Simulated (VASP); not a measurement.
## InP: single point with PBE

The system is InP.

```
In P
1.0
     0.00000    3.73614    0.00000
     3.73614    0.00000    0.00000
     1.86807    1.86807   -3.27551
In P
1 1
Direct
  0.01507 0.01507 0.96985
  0.41293 0.41293 0.17415
```

| Item | Value |
| --- | --- |
| Program | VASP 6.6.1 |
| Task | single point |
| Functional | PBE |
| Potentials or basis | VASP PAW PBE potentials, release 64 (In_d, P) |
| Cutoff | 500 eV |
| k mesh | 6 × 6 × 6 |
| Occupations | fermi-dirac, width 0.1 eV |
| Spin | no spin polarisation |
| Dipole correction | no |
| Further INCAR settings | ALGO = Normal; EDIFF = 1e-06; NBANDS = 16 |

```
Pressure               : 0.0 GPa
Band gap on the k mesh : zero (bands 9 and 10 overlap by 1.57 eV)
```

Levels at points of the mesh, in eV from the Fermi level:
| k point | band 7 | band 8 | band 9 | band 10 | band 11 | band 12 |
| --- | --- | --- | --- | --- | --- | --- |
| (0.00, 0.00, 0.00) | -0.43 | -0.43 | -0.18 | 0.14 | 4.33 | 6.17 |
| (0.50, 0.00, 0.00) | -6.47 | -1.55 | 0.37 | 1.72 | 4.32 | 4.42 |
| (0.50, 0.50, 0.00) | -4.62 | -3.17 | -3.04 | -1.20 | 2.71 | 7.24 |
| (0.00, 0.00, 0.50) | -5.82 | -1.63 | -1.63 | -0.17 | 4.48 | 8.40 |

Wall time 7.9 s on 1 thread of AMD EPYC 9R45 96-Core Processor (Zen 5), on a shared host, peak memory 0.14 GiB.

Caveat: spin-orbit coupling is left out, which moves the levels of the heavy elements.
